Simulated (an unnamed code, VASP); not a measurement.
## Two plane-wave programs on CsPbCl3

Contents of INCAR:

```
SYSTEM = CsPbCl3
  PREC = Accurate
  ENCUT = 500
  EDIFF = 1E-6
  ISMEAR = 0
  SIGMA = 0.05
  LREAL = .FALSE.
  LASPH = .TRUE.
  NELM = 200
  ALGO = Normal
  ISIF = 2
  LWAVE = .FALSE.
  LCHARG = .FALSE.
  MAGMOM = 0 0 0 0 0 0 0 0 0 0 0 0 0 0 0
  LORBIT = 11
  LSORBIT = .TRUE.
  GGA_COMPAT = .FALSE.
  LORBMOM = .TRUE.
  GGA = PE
  NBANDS = 59
```

KPOINTS

```
Automatic mesh
0
G
  6 6 6
  0 0 0
```

POSCAR

```
CsPbCl3
1.0
    5.6050019085      0.0000000000      0.0000000000
    0.0000000000      5.6050019085      0.0000000000
    0.0000000000      0.0000000000      5.6050019085
Cs Pb Cl
1 1 3
Direct
    0.0000000000      0.0000000000      0.0000000000
    0.5000000000      0.5000000000      0.5000000000
    0.0000000000      0.5000000000      0.5000000000
    0.5000000000      0.5000000000      0.0000000000
    0.5000000000      0.0000000000      0.5000000000
```

Input for the unnamed code:

```yaml
crystal:
  lattice:
    - [5.6050019085, 0.0, 0.0]
    - [0.0, 5.6050019085, 0.0]
    - [0.0, 0.0, 5.6050019085]
  atoms:
    - { symbol: Cs, position: [0.0, 0.0, 0.0] }
    - { symbol: Pb, position: [0.5, 0.5, 0.5] }
    - { symbol: Cl, position: [0.0, 0.5, 0.5] }
    - { symbol: Cl, position: [0.5, 0.5, 0.0] }
    - { symbol: Cl, position: [0.5, 0.0, 0.5] }
basis:
  ecutwfc: 420
  ecutrho_ratio: 4
kpoints:
  mp_grid: { grid: [6, 6, 6] }
  band_path:
    path:
      - [[0.0, 0.0, 0.0], [0.0, 0.5, 0.0], [0.5, 0.5, 0.0], [0.0, 0.0, 0.0], [0.5, 0.5, 0.5], [0.0, 0.5, 0.0]]
      - [[0.5, 0.5, 0.5], [0.5, 0.5, 0.0]]
    npoints: 10
hamiltonian:
  xc: pbe
scf:
  occupations: { method: gaussian, width: 0.05 }
output:
  forces: true
  stress: true
  eigenvalues: true
  populations: true
  eigenstates:
    nscf_kmesh: { grid: [6, 6, 6] }
    de_dk: true
    e_range: [-2.5, 4.430551394805]
  write_density: true
  write_potential: true
  elf: true
  volumetric_format: npy
magnetization:
  noncollinear: true
  spin_orbit: true
```

Alike in both runs: task single point; functional PBE; k mesh 6 × 6 × 6; occupations gaussian, width 0.05 eV; non-collinear spin, spin-orbit coupling.

```csv
,VASP,unnamed code
version,VASP 6.6.1,unnamed code
potentials or method,"VASP PAW PBE potentials, release 64 (Cs_sv, Pb_d, Cl)","plane waves, PAW"
plane-wave cutoff (eV),500,420
valence electrons in the cell,44,44
```

|  | VASP | unnamed code | unnamed code less VASP |
| --- | --- | --- | --- |
| pressure (GPa) | 1.6 | 1.7 | +0.03 |

With one functional, cell and mesh, what is left measures potentials, basis and numerics.

Run times:

|  | unnamed code | VASP |
| --- | --- | --- |
| wall time | 31 s | not given |
| run on | 8 threads | 1 core |
| processor | Arm Neoverse V2 | Intel Xeon Platinum 8488C (Sapphire Rapids) |
| launch command | `dft run input.yaml --threads 8 --pin off --max-ram 15360MiB --backend cpu --events-out ev --progress --plain --runs-dir out` | `mpirun -np 1 vasp_ncl > vasp.out` |

Each run was timed once on a host shared with other jobs, which can slow it. A run may also have computed things that aren't shown. The unnamed code was a development build.
